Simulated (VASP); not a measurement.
Wanted: the native input for a VASP 6.6.1 run.

```
Task                   : single point
Functional             : PBE
Potentials or basis    : VASP PAW PBE potentials, release 64 (Al, H)
Cutoff                 : 520 eV
k mesh                 : 5 × 4 × 1
Occupations            : gaussian, width 0.1 eV
Spin                   : no spin polarisation
Dipole correction      : yes
Further INCAR settings : LREAL = Auto; ALGO = Fast; EDIFF = 1e-06; NBANDS = 40
```

The structure of Al8H lies in POSCAR:

```
Al8H
1.0
    5.7143028096      0.0000000000      0.0000000000
    0.0000000000      8.0812445328      0.0000000000
    0.0000000000      0.0000000000     22.2437981863
Al H
16 2
Direct
    0.2500000000      0.2500000000      0.1798254042
    0.2500000000      0.7500000000      0.1798254042
    0.7500000000      0.2500000000      0.1798254042
    0.7500000000      0.7500000000      0.1798254042
    0.0000000000      0.0000000000      0.2440489550
    0.0000000000      0.5000000000      0.2440489550
    0.5000000000      0.0000000000      0.2440489550
    0.5000000000      0.5000000000      0.2440489550
    0.2500000000      0.2500000000      0.3102692916
    0.2500000000      0.7500000000      0.3102692916
    0.7500000000      0.2500000000      0.3102692916
    0.7500000000      0.7500000000      0.3102692916
    0.0000000000      0.0000000000      0.3706110853
    0.0000000000      0.5000000000      0.3706110853
    0.5000000000      0.0000000000      0.3706110853
    0.5000000000      0.5000000000      0.3706110853
    0.7500000000     -0.0568600539      0.4339995403
    0.7500000000      0.0568600539      0.4339995403
```

The input as run:

INCAR

```
SYSTEM = Al8H
ALGO     = Fast           ! electronic algorithm
DIPOL    = 0.5 0.5 0.294
EDIFF    = 1E-6           ! SCF threshold, eV
ENCUT    = 520            ! plane-wave cutoff, eV
GGA      = PE             ! functional
IDIPOL   = 3            
ISIF     = 2              ! what is computed and relaxed
ISMEAR   = 0              ! smearing method
LASPH    = .TRUE.         ! aspherical terms in the spheres
LCHARG   = .FALSE.        ! write CHGCAR
LDIPOL   = .TRUE.       
LREAL    = Auto         
LWAVE    = .FALSE.        ! write WAVECAR
NBANDS   = 40             ! bands
NELM     = 100            ! most SCF steps
PREC     = Accurate       ! precision mode
SIGMA    = 0.1            ! smearing width, eV
```

KPOINTS

```
k-points
0
G
  5 4 1
  0 0 0
```

Potentials or basis: VASP PAW PBE potentials, release 64 (Al, H).

Run with:

```sh
$ cat potpaw_PBE.64/Al/POTCAR potpaw_PBE.64/H/POTCAR > POTCAR
$ mpirun -np 1 vasp_std > vasp.out
```

It gave:

| Quantity | Value |
| --- | --- |
| Largest force | 1.706 eV/Å |
| Band gap on the k mesh | zero (bands 25 and 26 overlap by 0.74 eV) |

Wall time 14 min on 1 thread of Oxide Virtual Turin-like Processor, with other jobs on the host, peak memory 0.85 GiB.
